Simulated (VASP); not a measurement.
A run of VASP 6.6.1 is set up as follows.

POSCAR

```
C
1.0
    0.0000000000      2.1267565393      3.5617636578
    1.1726647501      0.0000000000      3.5617636578
    1.1726647501      2.1267565393      0.0000000000
C
2
Direct
    0.1667039277      0.8332960723      0.1667039277
    0.8332960723      0.1667039277      0.8332960723
```

The input INCAR.step1:

```
SYSTEM = C
PREC     = Accurate       ! precision mode
ENCUT    = 520            ! plane-wave cutoff, eV
ISMEAR   = 0              ! smearing method
SIGMA    = 0.05           ! smearing width, eV
LREAL    = .False.        ! projectors in reciprocal space
LASPH    = .True.         ! aspherical terms in the spheres
NELM     = 100            ! most SCF steps
NBANDS   = 11             ! bands
GGA      = PE             ! functional
ALGO     = Normal         ! electronic algorithm
EDIFF    = 1E-4           ! SCF threshold, eV
LWAVE    = .True.         ! write WAVECAR
LCHARG   = .False.        ! write CHGCAR
```

File INCAR.step2:

```
SYSTEM = C
PREC     = Accurate       ! precision mode
ENCUT    = 520            ! plane-wave cutoff, eV
EDIFF    = 1E-7           ! SCF threshold, eV
ISMEAR   = 0              ! smearing method
SIGMA    = 0.05           ! smearing width, eV
LREAL    = .False.        ! projectors in reciprocal space
LASPH    = .True.         ! aspherical terms in the spheres
NELM     = 100            ! most SCF steps
ALGO     = Normal         ! electronic algorithm
ISIF     = 2              ! what is computed and relaxed
LWAVE    = .False.        ! write WAVECAR
LCHARG   = .False.        ! write CHGCAR
METAGGA  = R2SCAN         ! meta-GGA
LMIXTAU  = .True.       
NBANDS   = 11             ! bands
ISTART   = 1
```

File KPOINTS:

```
regular mesh
0
Gamma
  14 14 14
  0 0 0
```

Potentials or basis: VASP PAW PBE potentials, release 64 (C).

The run is started by

```console
$ cat potpaw_PBE.64/C/POTCAR > POTCAR
$ cp INCAR.step1 INCAR
$ mpirun -np 1 vasp_std > vasp.out
$ cp INCAR.step2 INCAR
$ mpirun -np 1 vasp_std > vasp.out
```

Q: Predict the pressure.

A: 21.7 GPa.

Q: Predict the largest force.

A: 0.758 eV/Å.

Stress tensor (GPa, compression positive):
```
56.11  0.00  0.00
 0.00  9.34  0.00
 0.00  0.00 -0.21
```

Caveat: the cell differs from its parent crystal (strain -0.0450 x Voigt [1, 0, 0, 0, 0, 0]); the stress differs along the axes, from -0 to 56 GPa; the PAW data sets were made with another functional, which shifts forces and pressure a little.

Timing: the r2SCAN single point behind this (2 atoms in its input) needed 4.4 min (wall time) on one MPI rank of Intel Xeon Platinum 8488C (Sapphire Rapids). The host was shared with other jobs.
